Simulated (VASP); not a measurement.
# YHf2Ge3 (P6/mmm) in VASP: notebook, part 3 of 3

VASP 6.6.1. The steps go on from the part before.

## Step 7: Relaxation of cell and atoms, PBE

This run uses another cell than the first one, of 21.24 Å³/atom.

Input file INCAR:

```
SYSTEM = YHf2Ge3
ALGO = Normal
EDIFF = 1E-6
EDIFFG = -0.04
ENCUT = 600
GGA = PE
IBRION = 2
ISIF = 3
ISMEAR = 0
LASPH = .TRUE.
LCHARG = .FALSE.
LREAL = .FALSE.
LWAVE = .FALSE.
NELM = 80
NSW = 90
PREC = Accurate
SIGMA = 0.1
```

Input file KPOINTS:

```
k-points
0
G
  6 6 4
  0 0 0
```

Input file POSCAR:

```
YHf2Ge3
1.0
    5.7222989230      0.0000000000      0.0000000000
   -2.8611494615      4.9556562354      0.0000000000
    0.0000000000      0.0000000000      4.4939869274
Y Hf Ge
1 2 3
Direct
    0.0000000000      0.0000000000      0.0000000000
    0.3333333333      0.6666666667      0.0000000000
    0.6666666667      0.3333333333      0.0000000000
    0.5000000000      0.0000000000      0.5000000000
    0.5000000000      0.5000000000      0.5000000000
    0.0000000000      0.5000000000      0.5000000000
```

Potentials or basis: VASP PAW PBE potentials, release 64 (Y_sv, Hf_pv, Ge_d).

The run is started by

```
> cat potpaw_PBE.64/Y_sv/POTCAR potpaw_PBE.64/Hf_pv/POTCAR potpaw_PBE.64/Ge_d/POTCAR > POTCAR
> mpirun -np 1 vasp_std > vasp.out
```

OUTCAR:

```text
SYSTEM = YHf2Ge3
   EDIFF = 1E-6
   EDIFFG = -0.04
   ENCUT = 600
   GGA = PE
   IBRION = 2
   ISIF = 3
   ISMEAR = 0
   LASPH = .TRUE.
   LREAL = .FALSE.
   NELM = 80
   NSW = 90
   PREC = Accurate

 ion  position               nearest neighbor table
   1  0.000  0.000  0.000-   2 3.30   3 3.30   3 3.30   2 3.30   3 3.30   2 3.30   4 3.64   4 3.64
                             4 3.64   4 3.64   6 3.64   6 3.64   6 3.64   5 3.64   5 3.64   6 3.64
   2  0.333  0.667  0.000-   6 2.79   6 2.79   4 2.79   4 2.79   5 2.79   5 2.79   3 3.30   1 3.30
                             3 3.30   1 3.30   1 3.30   3 3.30
   3  0.667  0.333  0.000-   6 2.79   6 2.79   4 2.79   4 2.79   5 2.79   5 2.79   2 3.30   1 3.30
                             2 3.30   1 3.30   1 3.30   2 3.30
   4  0.500  0.000  0.500-   2 2.79   3 2.79   2 2.79   3 2.79   5 2.86   6 2.86   5 2.86   6 2.86
                             1 3.64   1 3.64   1 3.64   1 3.64
   5  0.500  0.500  0.500-   2 2.79   3 2.79   2 2.79   3 2.79   6 2.86   6 2.86   4 2.86   4 2.86
                             1 3.64   1 3.64   1 3.64   1 3.64
[... 201 lines left out ...]
  Total        0.6338351      0.6338351     -1.3205980     -0.0000000     -0.0000000      0.0000000
  in kB        7.9686239      7.9686239    -16.6026612     -0.0000000     -0.0000000      0.0000000
  external PRESSURE =      -0.2218044 kB  Pullay stress =       0.0000000 kB
[... 227 lines left out ...]
--------------------------------------- Ionic step        7  -------------------------------------------

 number of electron      72.9999986 magnetization

 Free energy of the ion-electron system (eV)
  ---------------------------------------------------
  ext. energy  EPLUGINS =         0.00000000
  ---------------------------------------------------
  free energy    TOTEN  =       -42.15448516 eV

  energy without entropy =      -42.11249780  energy(sigma->0) =      -42.13349148

 E-fermi :   5.6702     XC(G=0): -10.9324

 val. band max:        5.6641561441   @ k =   0.3333   0.0000   0.5000
 cond. band min:       5.6819478430   @ k =   0.1667   0.1667   0.2500
 fundamental gap:      0.0177916988
 Fermi energy:         5.6702090056

 k-point     1 :       0.0000    0.0000    0.0000
  band No.  band energies     occupation
      1     -37.5542      2.00000
      2     -25.2449      2.00000
      3     -25.2182      2.00000
      4     -25.1600      2.00000
      5     -25.1600      2.00000
      6     -24.9933      2.00000
[... 988 lines left out ...]
  FREE ENERGIE OF THE ION-ELECTRON SYSTEM (eV)
  ---------------------------------------------------
  free  energy   TOTEN  =       -42.1544851617 eV

  energy  without entropy=      -42.1124977968  energy(sigma->0) =      -42.13349148

 reached required accuracy - stopping structural energy minimisation
```

Wall time 20 min (1 thread of Intel Xeon 8259CL, shared host); peak memory 0.38 GiB.

Results:

- Free energy: -42.1545 eV
- Relaxed volume: 21.48 Å³/atom
- Relaxed cell: a = 5.843 Å, b = 5.843 Å, c = 4.359 Å, α = 90.00°, β = 90.00°, γ = 120.00°
- Space group after relaxing (to 0.1 Å): P6/mmm (No. 191)
- Energy gained by relaxing: 5.7 meV/atom
- Ionic steps: 7
- Pressure after relaxing: -0.2 GPa
- Band gap on the k mesh: zero (an odd number of electrons rules out a gap without spin polarisation)

Stress tensor (GPa, compression positive):
```
-0.09  0.00  0.00
 0.00 -0.09  0.00
 0.00  0.00 -0.29
```

The path:
```csv
step,energy change (eV),largest force (eV/Å),pressure (GPa),volume (Å³)
1,0.0000,0.0000,-0.02,127.44
2,-0.0166,0.0000,0.36,127.37
3,-0.0272,0.0000,0.84,127.26
4,-0.0078,0.0000,1.99,126.92
5,-0.0286,0.0000,0.93,127.21
6,-0.0311,0.0000,-0.95,130.01
7,-0.0342,0.0000,-0.16,128.85
```

Final structure:
```yaml
crystal:
  lattice:
    - [5.84253, 0.00000, 0.00000]
    - [-2.92126, 5.05978, 0.00000]
    - [0.00000, 0.00000, 4.35875]
  atoms:
    - { symbol: Y, position: [0.00000, 0.00000, 0.00000] }
    - { symbol: Hf, position: [0.33333, 0.66667, 0.00000] }
    - { symbol: Hf, position: [0.66667, 0.33333, 0.00000] }
    - { symbol: Ge, position: [0.50000, 0.00000, 0.50000] }
    - { symbol: Ge, position: [0.50000, 0.50000, 0.50000] }
    - { symbol: Ge, position: [0.00000, 0.50000, 0.50000] }
```

Levels at points of the mesh, in eV from the Fermi level:
```tsv
k point	band 35	band 36	band 37	band 38	band 39	band 40
(0.00, 0.00, 0.00)	-1.83	-0.40	0.46	0.46	1.23	1.23
(0.50, 0.00, 0.00)	-1.71	-1.30	-0.17	0.40	0.56	1.88
(0.00, 0.00, 0.50)	-0.15	-0.15	-0.14	0.67	1.41	1.41
(0.50, 0.00, 0.50)	-1.20	-0.53	-0.17	0.03	0.43	0.75
```

Caveat: spin-orbit coupling is left out, which moves the levels of the heavy elements; an odd number of electrons without spin polarisation forces a metal; a magnetic or distorted state may lie lower.

## Step 8: Summary

| task | cell | k mesh | cutoff (eV) | gap on the mesh (eV) | pressure (GPa) | relaxed volume (Å³/atom) |
| --- | --- | --- | --- | --- | --- | --- |
| single point | a = 6.262, b = 6.262, c = 3.430 Å, angles 90.0, 90.0, 120.0°, 6 atoms | 3 × 3 × 6 | 520 | none | 24.5 | - |
| single point | a = 5.722, b = 5.722, c = 4.494 Å, angles 90.0, 90.0, 120.0°, 6 atoms | 3 × 3 × 6 | 520 | none | -0.1 | - |
| single point | a = 5.836, b = 5.836, c = 4.359 Å, angles 90.0, 90.0, 120.0°, 6 atoms | 6 × 6 × 4 | 520 | none | 0.1 | - |
| single point | a = 5.827, b = 5.827, c = 4.378 Å, angles 90.0, 90.0, 120.0°, 6 atoms | 6 × 6 × 10 | 520 | none | -0.2 | - |
| relaxation of cell and atoms | relaxed from a = 6.262, b = 6.262, c = 3.430 Å, angles 90.0, 90.0, 120.0°, 6 atoms | 3 × 3 × 6 | 600 | none | 0.0 | 21.21 |
| relaxation of cell and atoms | relaxed from a = 5.722, b = 5.722, c = 4.494 Å, angles 90.0, 90.0, 120.0°, 6 atoms | 6 × 6 × 4 | 600 | none | -0.2 | 21.48 |

Alike in all rows: level PBE; potentials or basis VASP PAW PBE potentials, release 64 (Y_sv, Hf_pv, Ge_d); no spin polarisation; smearing gaussian 0.1 eV.

Caveats: some runs use coarse meshes; spin-orbit coupling is left out, which moves the levels of the heavy elements; an odd number of electrons without spin polarisation forces a metal; a magnetic or distorted state may lie lower; a cell axis changed by over 15 % at a fixed basis, so the end point is rough (at least some runs).

Total energies depend on the potentials used, so only differences within one code and one set of settings carry meaning.

The gap in the log of VASP goes by the Fermi energy; the results here count the filled bands.